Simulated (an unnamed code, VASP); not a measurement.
Two plane-wave programs on Ge3W5

```
Ge W
1.0
    -4.95211    4.95211    2.52961
     4.95211   -4.95211    2.52961
     4.95211    4.95211   -2.52961
Ge W
6 10
Direct
  0.16961 0.66961 0.83922
  0.83039 0.33039 0.16078
  0.66961 0.83039 0.50000
  0.33039 0.16961 0.50000
  0.75000 0.75000 0.00000
  0.25000 0.25000 0.00000
  0.07436 0.23076 0.30512
  0.92564 0.76924 0.69488
  0.57436 0.26924 0.84359
  0.42564 0.73076 0.15640
  0.76924 0.07436 0.84359
  0.23076 0.92564 0.15640
  0.73076 0.57436 0.30512
  0.26924 0.42564 0.69488
  0.75000 0.25000 0.50000
  0.25000 0.75000 0.50000
```

Alike in both runs: task single point; functional PBE; k mesh 4 × 4 × 4; occupations gaussian, width 0.1 eV; no spin polarisation.

|  | VASP | unnamed code |
| --- | --- | --- |
| version | VASP 6.6.1 | unnamed code |
| potentials or method | VASP PAW PBE potentials, release 64 (Ge_d, W_sv) | scalar-relativistic, plane waves, PAW |
| plane-wave cutoff (eV) | 620 | 420 |
| valence electrons in the cell | 224 | 224 |

```tsv
	VASP	unnamed code	unnamed code less VASP
gap on the k mesh at the Fermi level (eV)	none	none	-
pressure (GPa)	-0.7	-1.1	-0.46
traceless stress, the component that is largest in VASP (GPa)	0.71	0.66	-0.048
rms of the force components (eV/Å)	0.036	0.034	-0.0012
```

Atom by atom the forces differ by 0.002 eV/Å (rms over components). A gap of «none» marks a metal or a gap that the smearing closes.

Spin-orbit coupling is off throughout.

Run times:

- unnamed code: 4.5 s of wall time on 4 threads of an Intel Xeon Platinum 8488C (Sapphire Rapids), started by `dft run input.yaml --threads 4 --pin off --max-ram 8192MiB --backend cpu --events-out ev --progress --plain --runs-dir out`.

Each time is that of a single run on a host shared with other jobs, which can slow it. A time includes anything else that the run computed. The unnamed code was a development build. These times show the scale of the cost.
